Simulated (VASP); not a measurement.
A run of VASP 6.6.1:

Contents of INCAR:

```
ALGO = Normal ; EDIFF = 1E-6
ENCUT = 500 ; GGA = PE
GGA_COMPAT = F ; ISIF = 2
ISMEAR = -1 ; LASPH = T
LCHARG = T ; LELF = T
LREAL = F ; LVHAR = T
LWAVE = F ; NBANDS = 20
NELM = 120 ; PREC = Accurate
SIGMA = 0.01
```

File KPOINTS:

```
k-points
0
Gamma
  5 5 3
```

File POSCAR:

```
CdI2
1.0
    4.2155159203      0.0000000000      0.0000000000
   -2.1077579601      3.6507440621      0.0000000000
    0.0000000000      0.0000000000      6.8129650559
Cd I
1 2
Direct
    0.0000000000      0.0000000000      0.0000000000
    0.3333333333      0.6666666667      0.2492000000
    0.6666666667      0.3333333333      0.7508000000
```

Potentials or basis: VASP PAW PBE potentials, release 64 (Cd, I).

Launch:

```bash
$ cat potpaw_PBE.64/Cd/POTCAR potpaw_PBE.64/I/POTCAR > POTCAR
$ mpirun -np 1 vasp_std > vasp.out
```

Hardware: 1 thread of AMD EPYC 7R13 Processor (Zen 3), on a shared host.

Task: Estimate the wall time of this run.

Result: It took 20 s on 1 thread of AMD EPYC 7R13 Processor (Zen 3), with other jobs on the host, peak memory 0.19 GiB. Counts: scf iterations 13, k points 12.
